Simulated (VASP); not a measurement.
Write the native input for VASP 6.6.1 that does the following.

```yaml
Task: single point
Functional: PBEsol
Potentials_or_basis: VASP PAW PBE potentials, release 64 (In_d, Sb)
Cutoff: 500 eV
k_mesh: 4 × 4 × 4
Occupations: methfessel-paxton, width 0.001 eV
Spin: no spin polarisation
Dipole_correction: no
Further_INCAR_settings: ALGO = Normal; EDIFF = 1e-06; NBANDS = 16
```

The structure of InSb lies in POSCAR:

```
InSb
1.0
    0.0000000000      3.2795130034      3.2795130034
    3.2795130034      0.0000000000      3.2795130034
    3.2795130034      3.2795130034      0.0000000000
In Sb
1 1
Direct
    0.0000000000      0.0000000000      0.0000000000
    0.2500000000      0.2500000000      0.2500000000
```

These files were run (other wordings do the same):

INCAR

```
  PREC = Accurate
  ENCUT = 500
  EDIFF = 1E-6
  ISMEAR = 1
  SIGMA = 0.001
  LREAL = False
  LASPH = True
  NELM = 120
  ALGO = Normal
  ISIF = 2
  LWAVE = False
  LCHARG = False
  GGA = PS
  NBANDS = 16
  GGA_COMPAT = False
```

KPOINTS

```
regular mesh
0
Gamma
  4 4 4
```

Potentials or basis: VASP PAW PBE potentials, release 64 (In_d, Sb).

Run with:

```bash
$ cat potpaw_PBE.64/In_d/POTCAR potpaw_PBE.64/Sb/POTCAR > POTCAR
$ mpirun -np 1 vasp_std > vasp.out
```

Results of the run:

```json
{
 "Pressure": "-0.3 GPa",
 "Band gap on the k mesh": "zero (filled and empty bands touch)"
}
```

Caveat: the k points lie up to 0.41 Å⁻¹ apart; semilocal functionals underestimate gaps, and a narrow one can read as zero; the PAW data sets were made with another functional, which shifts forces and pressure a little; spin-orbit coupling is left out, which moves the levels of the heavy elements.

Wall time 21 s on 1 thread of Intel Xeon 8481C, on a shared host, peak memory 0.2 GiB.
